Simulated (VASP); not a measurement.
# Ti (Fm-3m) in VASP: a series of runs, part 2 of 2

VASP 6.6.1.

## Step 5: Single point, PBE, collinear spin (17.38 Å³/atom)

INCAR reads:

```
ALGO = Fast ; EDIFF = 1E-7
ENCUT = 520 ; GGA = PE
ISIF = 2 ; ISMEAR = 0
ISPIN = 2 ; LASPH = True
LCHARG = False ; LMAXMIX = 4
LORBIT = 11 ; LREAL = False
LWAVE = False ; MAGMOM = 0.875
NBANDS = 16 ; NELM = 150
NUPDOWN = 0.875 ; PREC = Accurate
SIGMA = 0.15
```

KPOINTS reads:

```
k-points
0
Gamma
  20 20 20
```

POSCAR reads:

```
Ti
1.0
    0.0000000000      2.0559779607      2.0559779607
    2.0559779607      0.0000000000      2.0559779607
    2.0559779607      2.0559779607      0.0000000000
Ti
1
Direct
    0.0000000000      0.0000000000      0.0000000000
```

Potentials or basis: VASP PAW PBE potentials, release 64 (Ti_sv).

On the command line:

```
$ cat potpaw_PBE.64/Ti_sv/POTCAR > POTCAR
$ mpirun -np 1 vasp_std > vasp.out
```

OUTCAR:

```text
EDIFF = 1E-7
   ENCUT = 520
   GGA = PE
   ISIF = 2
   ISMEAR = 0
   ISPIN = 2
   LASPH = True
   LORBIT = 11
   LREAL = False
   NELM = 150
   NUPDOWN = 0.875
   PREC = Accurate

 ion  position               nearest neighbor table
   1  0.000  0.000  0.000-

  LATTYP: Found a face centered cubic cell.
 ALAT       =     4.1119559214

  Lattice vectors:

 A1 = (   0.0000000000,   2.0559779607,   2.0559779607)
 A2 = (   2.0559779607,   0.0000000000,   2.0559779607)
[... 1122 lines left out ...]
  -------------------------------------------------------------------------------------
  Total        0.2014985      0.2014985      0.2014985      0.0000000      0.0000000      0.0000000
  in kB       18.5736377     18.5736377     18.5736377      0.0000000      0.0000000      0.0000000
  external PRESSURE =      18.5736377 kB  Pullay stress =       0.0000000 kB

 VOLUME and BASIS-vectors are now :
 -----------------------------------------------------------------------------
  energy-cutoff  :      520.00
  volume of cell :       17.38
      direct lattice vectors                 reciprocal lattice vectors
     0.000000000  2.055977961  2.055977961    -0.243193268  0.243193268  0.243193268
     2.055977961  0.000000000  2.055977961     0.243193268 -0.243193268  0.243193268
     2.055977961  2.055977961  0.000000000     0.243193268  0.243193268 -0.243193268

 POSITION                                       TOTAL-FORCE (eV/Angst)
 -----------------------------------------------------------------------------------
      0.00000      0.00000      0.00000         0.000000      0.000000      0.000000
 -----------------------------------------------------------------------------------
    total drift:                                0.000000      0.000000     -0.000000

  FREE ENERGIE OF THE ION-ELECTRON SYSTEM (eV)
  ---------------------------------------------------
  free  energy   TOTEN  =        -7.7041879253 eV

  energy  without entropy=       -7.6874562233  energy(sigma->0) =       -7.69582207

 total charge

# of ion       s       p       d       tot
------------------------------------------
    1        2.248   6.119   1.894  10.262

 magnetization (x)

# of ion       s       p       d       tot
------------------------------------------
    1        0.006   0.060   0.530   0.595
```

OSZICAR:

```text
N       E                     dE             d eps       ncg     rms          rms(c)
DAV:   1     0.905554297473E+02    0.90555E+02   -0.56602E+03 16440   0.858E+02
DAV:   2    -0.448411846468E+01   -0.95040E+02   -0.90871E+02 18184   0.249E+02
DAV:   3    -0.850480105139E+01   -0.40207E+01   -0.39962E+01 19232   0.517E+01
DAV:   4    -0.857848833213E+01   -0.73687E-01   -0.73653E-01 19976   0.659E+00
DAV:   5    -0.857996948080E+01   -0.14811E-02   -0.14811E-02 19192   0.820E-01    0.849E+00
RMM:   6    -0.768309819164E+01    0.89687E+00   -0.81675E-01 20447   0.860E+00    0.236E+00
RMM:   7    -0.768404663630E+01   -0.94844E-03   -0.17053E-01 21779   0.313E+00    0.137E+00
RMM:   8    -0.769550149523E+01   -0.11455E-01   -0.42169E-02 23263   0.146E+00    0.940E-01
RMM:   9    -0.770321097788E+01   -0.77095E-02   -0.43783E-02 24029   0.173E+00    0.354E-01
RMM:  10    -0.770403874338E+01   -0.82777E-03   -0.49281E-03 24261   0.526E-01    0.118E-01
RMM:  11    -0.770412475269E+01   -0.86009E-04   -0.12006E-03 24543   0.263E-01    0.775E-02
RMM:  12    -0.770415935676E+01   -0.34604E-04   -0.61033E-04 24050   0.197E-01    0.302E-02
RMM:  13    -0.770418072431E+01   -0.21368E-04   -0.11669E-04 24121   0.634E-02    0.183E-02
RMM:  14    -0.770418547074E+01   -0.47464E-05   -0.35945E-05 24344   0.313E-02    0.800E-03
RMM:  15    -0.770418727632E+01   -0.18056E-05   -0.11526E-05 23262   0.178E-02    0.272E-03
RMM:  16    -0.770418769764E+01   -0.42132E-06   -0.36873E-06 20548   0.785E-03    0.284E-03
RMM:  17    -0.770418790942E+01   -0.21178E-06   -0.11460E-06 18708   0.547E-03    0.865E-04
RMM:  18    -0.770418792530E+01   -0.15880E-07   -0.42944E-07 16588   0.256E-03
   1 F= -.77041879E+01 E0= -.76958221E+01  d E =-.167317E-01  mag=     0.8750
```

stdout:

```text
POSCAR found type information on POSCAR Ti
 POSCAR found :  1 types and       1 ions
 scaLAPACK will be used
 LDA part: xc-table for (Slater+PW92), standard interpolation
 POSCAR, INCAR and KPOINTS ok, starting setup
 FFT: planning ... GRIDC
 FFT: planning ... GRID_SOFT
[... 29 lines left out ...]
WARNING in EDDRMM: call to ZHEGV failed, returncode =   6  3     11
 num prob  num prob  num prob  num prob  num prob  num prob  num prob WARNING in EDDRMM: call to ZHEGV failed, returncode =   6  3      9
WARNING in EDDRMM: call to ZHEGV failed, returncode =   6  3      8
 num prob  num prob WARNING in EDDRMM: call to ZHEGV failed, returncode =   6  3     10
WARNING in EDDRMM: call to ZHEGV failed, returncode =   6  3      5
WARNING in EDDRMM: call to ZHEGV failed, returncode =   6  3     10
 num prob  num prob  num prob WARNING in EDDRMM: call to ZHEGV failed, returncode =   8  4      7
WARNING in EDDRMM: call to ZHEGV failed, returncode =   8  4     14
```

Wall time 84 s (1 thread of Intel Xeon 6975P-C (Granite Rapids), shared host); peak memory 0.23 GiB.

What came out:

| Property | Result |
| --- | --- |
| Free energy | -7.7042 eV |
| Pressure | 1.9 GPa |
| Net moment | 0.88 μB per cell |
| Site moments | Ti +0.59 μB |
| Valence electrons inside the program's atomic spheres | Ti 10.26 |

Caveat: the total moment is fixed, so each spin has its own Fermi level and the state may be an excited one.

## Step 6: Single point, PBE, collinear spin (17.38 Å³/atom)

INCAR reads:

```
SYSTEM = Ti
ALGO     = Normal         ! electronic algorithm
EDIFF    = 1E-7           ! SCF threshold, eV
ENCUT    = 520            ! plane-wave cutoff, eV
GGA      = PE             ! functional
ISIF     = 2              ! what is computed and relaxed
ISMEAR   = 0              ! smearing method
ISPIN    = 2              ! spin polarisation
LASPH    = .True.         ! aspherical terms in the spheres
LCHARG   = .False.        ! write CHGCAR
LMAXMIX  = 4              ! l up to which the mixer works
LORBIT   = 11             ! projections on sites
LREAL    = .False.        ! projectors in reciprocal space
LWAVE    = .False.        ! write WAVECAR
MAGMOM   = 0.375          ! initial moments
NBANDS   = 16             ! bands
NELM     = 150            ! most SCF steps
NUPDOWN  = 0.375          ! fixed moment
PREC     = Accurate       ! precision mode
SIGMA    = 0.15           ! smearing width, eV
```

KPOINTS reads:

```
k-points
0
Gamma
  20 20 20
  0 0 0
```

POSCAR is that of step 5.

Potentials or basis: VASP PAW PBE potentials, release 64 (Ti_sv).

On the command line:

```
$ cat potpaw_PBE.64/Ti_sv/POTCAR > POTCAR
$ mpirun -np 1 vasp_std > vasp.out
```

Run time: 59 s. Hardware: 1 thread of Intel Xeon 6975P-C (Granite Rapids), shared host; peak memory 0.23 GiB.

It converged, with:

| Quantity | Value |
| --- | --- |
| Free energy | -7.7735 eV |
| Pressure | 0.2 GPa |
| Net moment | 0.38 μB per cell |
| Site moments | Ti +0.25 μB |
| Valence electrons inside the program's atomic spheres | Ti 10.26 |

Caveat: the total moment is fixed, so each spin has its own Fermi level and the state may be an excited one.

## Step 7: Overview

| fixed moment (μB) | pressure (GPa) | moment (μB) |
| --- | --- | --- |
| 0.5 | 0.4 | 0.50 |
| 0.75 | 1.3 | 0.75 |
| 1.0 | 2.6 | 1.00 |
| 0.875 | 1.9 | 0.88 |
| 0.375 | 0.2 | 0.38 |

Alike in all rows: task single point; level PBE; potentials or basis VASP PAW PBE potentials, release 64 (Ti_sv); spin collinear; cell as given; k mesh 20 × 20 × 20; cutoff (eV) 520; smearing gaussian 0.15 eV.

Caveats: the total moment is fixed, so each spin has its own Fermi level and the state may be an excited one.

Absolute energies hang on the potentials; compare differences alone.
